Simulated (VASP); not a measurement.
Set up this calculation in VASP 6.6.1, as the native input.

* Task: single point
* Functional: LDA
* Potentials or basis: VASP PAW LDA potentials, release 64 (Ni)
* Cutoff: 600 eV
* k mesh: 16 × 16 × 16
* Occupations: fermi-dirac, width 0.6 eV
* Spin: no spin polarisation
* Dipole correction: no
* Further INCAR settings: ALGO = Normal; EDIFF = 1e-06; NBANDS = 11

The structure of Ni lies in POSCAR:

```
Ni
1.0
    0.0000000000      1.7104399105      1.7104399105
    1.7104399105      0.0000000000      1.7104399105
    1.7104399105      1.7104399105      0.0000000000
Ni
1
Direct
    0.0000000000      0.0000000000      0.0000000000
```

One way to write it, as run:

INCAR

```
ALGO = Normal
EDIFF = 1E-6
ENCUT = 600
GGA_COMPAT = F
ISIF = 2
ISMEAR = -1
LASPH = T
LCHARG = F
LREAL = F
LWAVE = F
NBANDS = 11
NELM = 120
PREC = Accurate
SIGMA = 0.6
```

KPOINTS

```
k-points
0
Gamma
  16 16 16
```

Potentials or basis: VASP PAW LDA potentials, release 64 (Ni).

Command:

```console
$ cat potpaw_LDA.64/Ni/POTCAR > POTCAR
$ mpirun -np 1 vasp_std > vasp.out
```

It gave:

| Quantity | Value |
| --- | --- |
| Pressure | 9.8 GPa |
| Band gap on the k mesh | zero (band 5 reaches 10.29 eV, above the bottom of band 6 at 9.19 eV) |

Caveat: the run has no spin polarisation.

Run time: 27 s on 1 thread of Intel Xeon 8259CL, on a shared host, peak memory 0.13 GiB.
